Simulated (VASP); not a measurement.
The system is NaH.

```
Na H
1.0
     0.00000    2.58247    2.58247
     2.58247    0.00000    2.58247
     2.58247    2.58247    0.00000
Na H
1 1
Direct
  0.00000 0.00000 0.00000
  0.50000 0.50000 0.50000
```

```yaml
Program: VASP 6.6.1
Task: relaxation of cell and atoms
Functional: PBE
Potentials_or_basis: VASP PAW PBE potentials, release 64 (Na_pv, H)
Cutoff: 500 eV
k_mesh: 8 × 8 × 8
Occupations: gaussian, width 0.02 eV
Spin: no spin polarisation
```

At the start: pressure -3.3 GPa; volume 17.22 Å³/atom.

Problem. Where does the relaxation end?

Solution. Over 5 steps the energy falls by 37.0 meV/atom and the volume is 14.11 Å³/atom (-18.1 %); space group Fm-3m (No. 225, to 0.1 Å) before and after.

The path:
| step | energy change (eV) | largest force (eV/Å) | pressure (GPa) | volume (Å³) |
| --- | --- | --- | --- | --- |
| 1 | 0.0000 | 0.0000 | -3.28 | 34.45 |
| 2 | -0.0322 | 0.0000 | -2.67 | 32.72 |
| 3 | -0.0708 | 0.0000 | -0.87 | 29.36 |
| 4 | -0.0739 | 0.0000 | 0.15 | 28.04 |
| 5 | -0.0740 | 0.0000 | -0.01 | 28.23 |

Final structure:
```xyz
2
Lattice="0.0000 2.4166 2.4166 2.4166 0.0000 2.4166 2.4166 2.4166 0.0000" Properties=species:S:1:pos:R:3 pbc="T T T"
Na    0.0000    0.0000    0.0000
H     2.4166    2.4166    2.4166
```

Caveat: the volume moved by over 15 % at a fixed basis, so the end points are rough.

The PBE cell relaxation behind this (2 atoms in its input) took 21 s of wall time on one MPI rank of AMD EPYC 7R13 (Zen 3). Command: `mpirun -np 1 vasp_std > vasp.out`. The host was shared, so the time is rough.
